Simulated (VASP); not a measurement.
# GaSb in VASP: notebook

Runs on GaSb. Level: PBE+D3(BJ). Tasks: single point.

Everything below comes from runs of VASP 6.6.1. Logs are shortened: lines on timing, memory, paths and dates and some standing lists are left out, and cuts for length are marked.

### Step 1. The cell of the first run

The cell holds a slab with vacuum, 4 atoms: a = 4.349 Å, b = 4.349 Å, c = 18.910 Å, α = 90.00°, β = 90.00°, γ = 120.00°.

### Step 2. Single point, PBE+D3(BJ) (layers slid over each other)

File INCAR:

```
ALGO = Normal ; DIPOL = 0.5 0.5 0.377
EDIFF = 1E-6 ; ENCUT = 400
GGA = PE ; GGA_COMPAT = False
IDIPOL = 3 ; ISIF = 2
ISMEAR = 0 ; IVDW = 12
LASPH = True ; LCHARG = False
LDIPOL = True ; LREAL = False
LWAVE = False ; NBANDS = 26
NELM = 120 ; NELMDL = -8
PREC = Accurate ; SIGMA = 0.05
```

File KPOINTS:

```
k-points
0
Gamma
  6 6 1
```

File POSCAR:

```
GaSb
1.0
    4.3491655207      0.0000000000      0.0000000000
   -2.1745827604      3.7664878262      0.0000000000
    0.0000000000      0.0000000000     18.9102906451
Ga Sb
2 2
Direct
    0.3333333333      0.6666666667      0.2752546442
    1.5555555556      0.7777777778      0.5161364692
    0.6666666667      0.3333333333      0.2379656709
    1.2222222222      1.1111111111      0.4788474959
```

Potentials or basis: VASP PAW PBE potentials, release 64 (Ga_d, Sb).

The run is started by

```bash
$ cat potpaw_PBE.64/Ga_d/POTCAR potpaw_PBE.64/Sb/POTCAR > POTCAR
$ mpirun -np 1 vasp_std > vasp.out
```

OUTCAR:

```text
EDIFF = 1E-6
   ENCUT = 400
   GGA = PE
   ISIF = 2
   ISMEAR = 0
   IVDW = 12
   LASPH = True
   LREAL = False
   NELM = 120
   NELMDL = -8
   PREC = Accurate
 IVDW          = 12

 ion  position               nearest neighbor table
   1  0.333  0.667  0.275-   3 2.61   3 2.61   3 2.61
   2  0.556  0.778  0.516-   4 2.61   4 2.61   4 2.61
   3  0.667  0.333  0.238-   1 2.61   1 2.61   1 2.61
   4  0.222  0.111  0.479-   2 2.61   2 2.61   2 2.61

  LATTYP: Found a hexagonal cell.
 ALAT       =     4.3491655207
 C/A-ratio  =     4.3480273526

  Lattice vectors:

 A1 = (   4.3491655207,   0.0000000000,   0.0000000000)
 A2 = (  -2.1745827604,   3.7664878262,   0.0000000000)
 A3 = (   0.0000000000,   0.0000000000,  18.9102906451)

Analysis of symmetry for initial positions (statically):
=====================================================================
 Subroutine PRICEL returns:
 Original cell was already a primitive cell.

 Routine SETGRP: Setting up the symmetry group for a
 hexagonal supercell.

 Subroutine GETGRP returns: Found  2 space group operations
 (whereof  2 operations were pure point group operations)
 out of a pool of 24 trial point group operations.

The static configuration has the point symmetry C_1h.

Analysis of symmetry for dynamics (positions and initial velocities):
=====================================================================
 Subroutine PRICEL returns:
 Original cell was already a primitive cell.

 Routine SETGRP: Setting up the symmetry group for a
 hexagonal supercell.

 Subroutine GETGRP returns: Found  2 space group operations
 (whereof  2 operations were pure point group operations)
 out of a pool of 24 trial point group operations.

The dynamic configuration has the point symmetry C_1h.

 Subroutine INISYM returns: Found  2 space group operations
 (whereof  2 operations are pure point group operations),
 and found     1 'primitive' translations

----------------------------------------------------------------------------------------

                                     Primitive cell

  volume of cell :     309.7710

  direct lattice vectors                    reciprocal lattice vectors
     4.349165521  0.000000000  0.000000000     0.229929166  0.132749666  0.000000000
    -2.174582760  3.766487826  0.000000000     0.000000000  0.265499332  0.000000000
     0.000000000  0.000000000 18.910290645     0.000000000  0.000000000  0.052881260

  length of vectors
     4.349165521  4.349165521 18.910290645     0.265499332  0.265499332  0.052881260

  position of ions in fractional coordinates (direct lattice)
     0.333333333  0.666666667  0.275254644
     0.555555556  0.777777778  0.516136469
     0.666666667  0.333333333  0.237965671
     0.222222222  0.111111111  0.478847496

  ion indices of the primitive-cell ions
   primitive index   ion index
                 1           1
                 2           2
                 3           3
                 4           4

----------------------------------------------------------------------------------------

 KPOINTS: k-points

Automatic generation of k-mesh.
 Grid dimensions read from file:
 generate k-points for:    6    6    1

 Generating k-lattice:

  Cartesian coordinates                     Fractional coordinates (reciprocal lattice)
     0.038321528  0.022124944  0.000000000     0.166666667 -0.000000000  0.000000000
     0.000000000  0.044249889  0.000000000     0.000000000  0.166666667  0.000000000
     0.000000000  0.000000000  0.052881260     0.000000000  0.000000000  1.000000000

  Length of vectors
     0.044249889  0.044249889  0.052881260

  Shift w.r.t. Gamma in fractional coordinates (k-lattice)
     0.000000000  0.000000000  0.000000000

 Subroutine IBZKPT returns following result:
 ===========================================

 Found     13 irreducible k-points:

 Following reciprocal coordinates:
            Coordinates               Weight
  0.000000  0.000000  0.000000      1.000000
  0.166667 -0.000000  0.000000      2.000000
  0.000000  0.166667  0.000000      4.000000
  0.333333 -0.000000  0.000000      2.000000
  0.000000  0.333333  0.000000      4.000000
  0.500000 -0.000000  0.000000      1.000000
  0.000000  0.500000  0.000000      2.000000
  0.166667  0.166667  0.000000      4.000000
 -0.166667  0.333333  0.000000      2.000000
  0.333333  0.166667  0.000000      4.000000
 -0.166667  0.500000  0.000000      4.000000
  0.500000  0.333333  0.000000      4.000000
  0.333333  0.333333  0.000000      2.000000
   k-points           NKPTS =     13   k-points in BZ     NKDIM =     13   number of bands    NBANDS=     26
   number of dos      NEDOS =    301   number of ions     NIONS =      4
   total plane-waves  NPLWV =  98784
   dimension x,y,z NGX =    28 NGY =   28 NGZ =  126
   dimension x,y,z NGXF=    56 NGYF=   56 NGZF=  252
   ions per type =               2   2
   NGX,Y,Z   is equivalent  to a cutoff of  10.70, 10.70, 11.08 a.u.
   NGXF,Y,Z  is equivalent  to a cutoff of  21.41, 21.41, 22.15 a.u.
 SYSTEM =  unknown system
   PREC   = accura    normal or accurate (medium, high low for compatibility)
   ISTART =      0    job   : 0-new  1-cont  2-samecut
   ICHARG =      2    charge: 1-file 2-atom 10-const
   ISPIN  =      1    spin polarized calculation?
   LNONCOLLINEAR =      F non collinear calculations
   LSORBIT =      F    spin-orbit coupling
   LASPH  =      T    aspherical Exc in radial PAW
   ENCUT  =  400.0 eV  29.40 Ry    5.42 a.u.   7.09  7.09 30.84*2*pi/ulx,y,z
   NELM   =    120;   NELMIN=  2; NELMDL= -8     # of ELM steps
   EDIFF  = 0.1E-05   stopping-criterion for ELM
   LREAL  =      F    real-space projection
   EDIFFG = 0.1E-04   stopping-criterion for IOM
   NSW    =      0    number of steps for IOM
   IBRION =     -1    ionic relax: 0-MD 1-quasi-New 2-CG
   NFREE  =      0    steps in history (QN), initial steepest desc. (CG)
   ISIF   =      2    stress and relaxation
   ISYM   =      2    0-nonsym 1-usesym 2-fastsym
   POTIM  = 0.5000    time-step for ionic-motion
   TEBEG  =    0.0;   TEEND  =   0.0 temperature during run
   PSTRESS=    0.0 pullay stress
   NELECT =      36.0000    total number of electrons
   NUPDOWN=      -1.0000    fix difference up-down
   EMIN   =  10.00;   EMAX   =-10.00  energy-range for DOS
   EFERMI =   0.00;   METHOD = LEGACY
   ISMEAR =     0;   SIGMA  =   0.05  broadening in eV -4-tet -1-fermi 0-gaus
   EFERMI_NEDOS =   21; number of points for ismear=-14 and -15
   IALGO  =     38    algorithm
   IMIX   =      4    mixing-type and parameters
     AMIX     =   0.40;   BMIX     =  1.00
     AMIX_MAG =   1.60;   BMIX_MAG =  1.00
  volume/ion in A,a.u.               =      77.44       522.61
  Fermi-wavevector in a.u.,A,eV,Ry     =   0.798906  1.509713  8.683919  0.638250
  Thomas-Fermi vector in A             =   1.905907
   LORBIT       =      0    0 simple, 1 ext, 2 COOP (PROOUT), +10 PAW based schemes
   GGA     = PE    functional components
   LHFCALC =     F    Hartree Fock is set to
   AEXX    =    0.0000 exact exchange contribution
   IVDW    =    12    specifies the selected vdW correction
   LEPSILON=     F    determine dielectric tensor
   LRPA    =     F    only Hartree local field effects (RPA)
 non-spin polarized calculation
 Gauss-broadening in eV      SIGMA  =   0.05
  energy-cutoff  :      400.00
  volume of cell :      309.77
 maximum number of plane-waves:      5661
   NGX = 15   NGY = 15   NGZ = 61

 number of electron      35.9999981 magnetization

 dipolmoment           0.000000      0.000000     -0.085397 electrons x Angstroem

 Free energy of the ion-electron system (eV)
  ---------------------------------------------------
  ext. energy  EPLUGINS =         0.00000000
  ---------------------------------------------------
  free energy    TOTEN  =       -13.19918233 eV

  energy without entropy =      -13.19918233  energy(sigma->0) =      -13.19918233

 E-fermi :  -1.0411     XC(G=0):  -4.2470

 val. band max:       -1.2868732640   @ k =   0.3333   0.3333   0.0000
 cond. band min:      -0.8253288037   @ k =   0.0000   0.0000   0.0000
 fundamental gap:      0.4615444603
 Fermi energy:        -1.0410568135

 k-point     1 :       0.0000    0.0000    0.0000
  band No.  band energies     occupation
      1     -16.3176      2.00000
      2     -16.2633      2.00000
      3     -16.2632      2.00000
      4     -16.2007      2.00000
      5     -16.2002      2.00000
      6     -15.8758      2.00000
[... 18 lines left out ...]
     25       2.9080      0.00000
     26       2.9259      0.00000

 k-point     2 :       0.1667   -0.0000    0.0000
  band No.  band energies     occupation
      1     -16.3133      2.00000
      2     -16.2671      2.00000
      3     -16.2635      2.00000
      4     -16.2026      2.00000
      5     -16.1964      2.00000
      6     -15.8715      2.00000
[... 18 lines left out ...]
     25       3.3227      0.00000
     26       3.3899      0.00000

 k-point     3 :       0.0000    0.1667    0.0000
  band No.  band energies     occupation
      1     -16.3132      2.00000
      2     -16.2672      2.00000
      3     -16.2633      2.00000
      4     -16.2030      2.00000
      5     -16.1961      2.00000
      6     -15.8714      2.00000
[... 253 lines left out ...]
 k-point    12 :       0.5000    0.3333    0.0000
  band No.  band energies     occupation
      1     -16.2975      2.00000
      2     -16.2803      2.00000
      3     -16.2649      2.00000
      4     -16.2095      2.00000
      5     -16.1844      2.00000
      6     -15.8555      2.00000
[... 18 lines left out ...]
     25       4.1454      0.00000
     26       5.0136      0.00000

 k-point    13 :       0.3333    0.3333    0.0000
  band No.  band energies     occupation
      1     -16.2903      2.00000
      2     -16.2858      2.00000
      3     -16.2661      2.00000
      4     -16.2099      2.00000
      5     -16.1836      2.00000
      6     -15.8487      2.00000
[... 18 lines left out ...]
     25       4.7129      0.00000
     26       4.9905      0.00000

------------------------ aborting loop because EDIFF is reached ----------------------------------------

 vacuum level on the upper side and lower side of the slab       (xc-potential included)        -0.468         0.443

 Edisp (eV)   -0.75998

 E8    (eV) :    -0.3657

  FORCE on cell =-STRESS in cart. coord.  units (eV):
  Direction    XX          YY          ZZ          XY          YZ          ZX
  --------------------------------------------------------------------------------------
  -------------------------------------------------------------------------------------
  Total      -0.15845    -0.18676    -0.73844     0.02452    -0.04851    -0.08402
  in kB      -0.81954    -0.96595    -3.81931     0.12680    -0.25089    -0.43455
  external pressure =       -1.87 kB  Pullay stress =        0.00 kB

 VOLUME and BASIS-vectors are now :
 -----------------------------------------------------------------------------
  energy-cutoff  :      400.00
  volume of cell :      309.77
      direct lattice vectors                 reciprocal lattice vectors
     4.349165521  0.000000000  0.000000000     0.229929166  0.132749666  0.000000000
    -2.174582760  3.766487826  0.000000000     0.000000000  0.265499332  0.000000000
     0.000000000  0.000000000 18.910290645     0.000000000  0.000000000  0.052881260

 POSITION                                       TOTAL-FORCE (eV/Angst)
 -----------------------------------------------------------------------------------
     -0.00000      2.51099      5.20515        -0.017530     -0.010121      0.148401
      0.72486      2.92949      9.76029         0.019012      0.010976      0.015486
      2.17458      1.25550      4.50000         0.036509      0.021079      0.011095
      0.72486      0.41850      9.05515        -0.037991     -0.021934     -0.174982
 -----------------------------------------------------------------------------------
    total drift:                               -0.000334     -0.000191      0.000512

  FREE ENERGIE OF THE ION-ELECTRON SYSTEM (eV)
  ---------------------------------------------------
  free  energy   TOTEN  =       -13.9591579917 eV

  energy  without entropy=      -13.9591579917  energy(sigma->0) =      -13.95915799

 vacuum level on the upper side and lower side of the slab         2.877         3.812
```

It took 2 min on 1 thread of Intel Xeon 8481C, shared host; peak memory 0.32 GiB.

What came out:

| Quantity | Value |
| --- | --- |
| Free energy | -13.9592 eV |
| Largest force | 0.180 eV/Å |
| Band gap on the k mesh | 0.46 eV (least direct gap 0.47 eV) |
| Dispersion energy per atom | -0.190 eV |

Forces on the atoms (eV/Å):
```
Ga  -0.018 -0.010  0.148
Ga   0.019  0.011  0.015
Sb   0.037  0.021  0.011
Sb  -0.038 -0.022 -0.175
```

Caveat: the cell differs from its parent crystal (layers slid over each other); semilocal functionals underestimate gaps, and a narrow one can read as zero; spin-orbit coupling is left out, which moves the levels of the heavy elements.

### Step 3. Single point, PBE+D3(BJ) (layers slid over each other)

File INCAR:

```
SYSTEM = GaSb
PREC = Accurate
ENCUT = 400
EDIFF = 1E-6
ISMEAR = 0
SIGMA = 0.05
LREAL = .False.
LASPH = .True.
NELM = 120
ALGO = Normal
ISIF = 2
LWAVE = .False.
LCHARG = .False.
LDIPOL = .True.
IDIPOL = 3
DIPOL = 0.5 0.5 0.377
GGA = PE
IVDW = 12
NBANDS = 26
GGA_COMPAT = .False.
NELMDL = -8
```

File KPOINTS:

```
Automatic mesh
0
Gamma
  6 6 1
  0 0 0
```

File POSCAR:

```
GaSb
1.0
    4.3491655207      0.0000000000      0.0000000000
   -2.1745827604      3.7664878262      0.0000000000
    0.0000000000      0.0000000000     18.9102906451
Ga Sb
2 2
Direct
    0.3333333333      0.6666666667      0.2752546442
    1.1111111111      1.2222222222      0.5161364692
    0.6666666667      0.3333333333      0.2379656709
    0.7777777778      1.5555555556      0.4788474959
```

Potentials or basis: VASP PAW PBE potentials, release 64 (Ga_d, Sb).

The run is started by

```bash
$ cat potpaw_PBE.64/Ga_d/POTCAR potpaw_PBE.64/Sb/POTCAR > POTCAR
$ mpirun -np 1 vasp_std > vasp.out
```

Wall time 2.2 min (1 thread of Intel Xeon 8481C, shared host); peak memory 0.32 GiB.

It converged, with:

```yaml
Free_energy: -13.9336 eV
Largest_force: 0.162 eV/Å
Band_gap_on_the_k_mesh: 0.41 eV (least direct gap 0.56 eV)
Dispersion_energy_per_atom: -0.190 eV
```

Forces in eV/Å, atoms in the order of the input:
```
Ga   0.000  0.016  0.124
Ga   0.000 -0.025  0.048
Sb   0.000 -0.048 -0.019
Sb   0.000  0.057 -0.152
```

Levels at points of the mesh, in eV from the valence-band top:
```
           k point  band 15  band 16  band 17  band 18  band 19  band 20  band 21  band 22
(0.00, 0.00, 0.00)    -0.53    -0.52    -0.15    -0.15     0.41     0.77     2.35     3.62
(0.50, 0.00, 0.00)    -1.86    -1.50    -1.25    -0.70     0.75     1.19     1.75     2.21
(0.00, 0.50, 0.00)    -1.87    -1.48    -1.35    -0.51     0.54     1.25     1.80     2.30
```

Caveat: the cell differs from its parent crystal (layers slid over each other); semilocal functionals underestimate gaps, and a narrow one can read as zero; spin-orbit coupling is left out, which moves the levels of the heavy elements.

### Step 4. Single point, PBE+D3(BJ) (layers slid over each other)

File INCAR:

```
SYSTEM = GaSb
PREC = Accurate ; ENCUT = 400
EDIFF = 1E-6 ; ISMEAR = 0
SIGMA = 0.05 ; LREAL = .FALSE.
LASPH = .TRUE. ; NELM = 120
ALGO = Normal ; ISIF = 2
LWAVE = .FALSE. ; LCHARG = .TRUE.
LDIPOL = .TRUE. ; IDIPOL = 3
DIPOL = 0.5 0.5 0.377 ; GGA = PE
IVDW = 12 ; LELF = .TRUE.
LVHAR = .TRUE. ; LVACPOTAV = .TRUE.
NBANDS = 26 ; GGA_COMPAT = .FALSE.
NELMDL = -8
```

File KPOINTS:

```
regular mesh
0
G
  6 6 1
  0 0 0
```

File POSCAR:

```
GaSb
1.0
    4.3491655207      0.0000000000      0.0000000000
   -2.1745827604      3.7664878262      0.0000000000
    0.0000000000      0.0000000000     18.9102906451
Ga Sb
2 2
Direct
    0.3333333333      0.6666666667      0.2752546442
    0.8888888889      0.7777777778      0.5161364692
    0.6666666667      0.3333333333      0.2379656709
    0.5555555556      1.1111111111      0.4788474959
```

The run is started by

```bash
$ cat potpaw_PBE.64/Ga_d/POTCAR potpaw_PBE.64/Sb/POTCAR > POTCAR
$ mpirun -np 1 vasp_std > vasp.out
```

Wall time 3.9 min (1 thread of Intel Xeon (Emerald Rapids), shared host); peak memory 0.32 GiB.

The run converged. Its results:

* Free energy: -13.9374 eV
* Largest force: 0.174 eV/Å
* Band gap on the k mesh: 0.40 eV (least direct gap 0.52 eV)
* Dispersion energy per atom: -0.190 eV

Forces in eV/Å, atoms in the order of the input:
```
Ga   0.000  0.004  0.138
Ga   0.000  0.024  0.047
Sb   0.000  0.039 -0.024
Sb   0.000 -0.067 -0.160
```

Levels at points of the mesh, in eV from the valence-band top:
| k point | band 14 | band 15 | band 16 | band 17 | band 18 | band 19 | band 20 | band 21 | band 22 | band 23 |
| --- | --- | --- | --- | --- | --- | --- | --- | --- | --- | --- |
| (0.00, 0.00, 0.00) | -2.38 | -0.54 | -0.53 | -0.11 | -0.11 | 0.40 | 0.81 | 2.34 | 3.62 | 3.69 |
| (0.50, 0.00, 0.00) | -5.84 | -1.87 | -1.47 | -1.33 | -0.49 | 0.56 | 1.31 | 1.77 | 2.29 | 5.04 |
| (0.00, 0.50, 0.00) | -5.85 | -1.87 | -1.45 | -1.22 | -0.76 | 0.82 | 1.21 | 1.73 | 2.25 | 5.30 |

Caveat: the cell differs from its parent crystal (layers slid over each other); semilocal functionals underestimate gaps, and a narrow one can read as zero; spin-orbit coupling is left out, which moves the levels of the heavy elements.

### Step 5. Overview

```csv
cell,gap on the mesh (eV),largest force (eV/Å)
"as given, atomic positions A",0.46,0.18
"as given, atomic positions B",0.41,0.16
"as given, atomic positions C",0.40,0.17
```

Alike in all rows: task single point; level PBE+D3(BJ); potentials or basis VASP PAW PBE potentials, release 64 (Ga_d, Sb); no spin polarisation; k mesh 6 × 6 × 1; cutoff (eV) 400; smearing gaussian 0.05 eV.

Caveats: semilocal functionals underestimate gaps, and a narrow one can read as zero; spin-orbit coupling is left out, which moves the levels of the heavy elements.

Absolute energies hang on the potentials; compare differences alone.
